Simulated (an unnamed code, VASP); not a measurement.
# One calculation of BaTiO3, two programs

```
Ba Ti O
1.0
     3.99514    0.00000    0.00000
     0.00000    2.84248    2.91921
     0.00000   -2.84248    2.91921
Ba Ti O
1 1 3
Direct
  0.00000 0.00441 0.00441
  0.50000 0.51358 0.51358
  0.00000 0.49471 0.49471
  0.50000 0.49543 0.98809
  0.50000 0.98809 0.49543
```

Change from the starting cell: strain +0.000 along x and y, +0.025 along z, atoms carried along.

Alike in both runs: task single point; functional r2SCAN; k mesh 6 × 6 × 6; occupations gaussian, width 0.05 eV; no spin polarisation; Hubbard terms Ti d U = 4.0 eV.

|  | VASP | unnamed code |
| --- | --- | --- |
| version | VASP 6.6.1 | unnamed code |
| potentials or method | VASP PAW PBE potentials, release 64 (Ba_sv, Ti_sv, O) | scalar-relativistic, plane waves, PAW |
| plane-wave cutoff (eV) | 520 | 500 |
| valence electrons in the cell | 40 | 40 |

|  | VASP | unnamed code | unnamed code less VASP |
| --- | --- | --- | --- |
| gap on the k mesh at the Fermi level (eV) | 2.70 | 2.69 | -0.009 |
| least direct gap on the mesh (eV) | 3.00 | 2.97 | -0.027 |
| pressure (GPa) | -0.5 | -4.0 | -3.52 |
| traceless stress, the component that is largest in VASP (GPa) | -3.81 | -3.60 | +0.207 |
| rms of the force components (eV/Å) | 0.085 | 0.098 | +0.0125 |

VASP's potentials were made for PBE, not for r2SCAN. The programs project onto different local orbitals, so the same U acts differently, and such runs can settle in different states. Atom by atom the forces differ by 0.182 eV/Å (rms over components).

Spin-orbit coupling is off throughout.

How long it took:

|  | VASP | unnamed code |
| --- | --- | --- |
| wall time | not given | 5.8 s |
| run on | 1 core | 2 threads |
| processor | Intel Xeon 6975P-C (Granite Rapids) | AMD EPYC 9R45 (Zen 5) |
| launch command | `mpirun -np 1 vasp_std > vasp.out` | `dft run input.yaml --threads 2 --pin off --max-ram 5120MiB --backend cpu --events-out ev --progress --plain --runs-dir out` |

Each run was timed once on a host shared with other jobs, which can slow it. A time includes anything else that the run computed. The unnamed code was a development build.
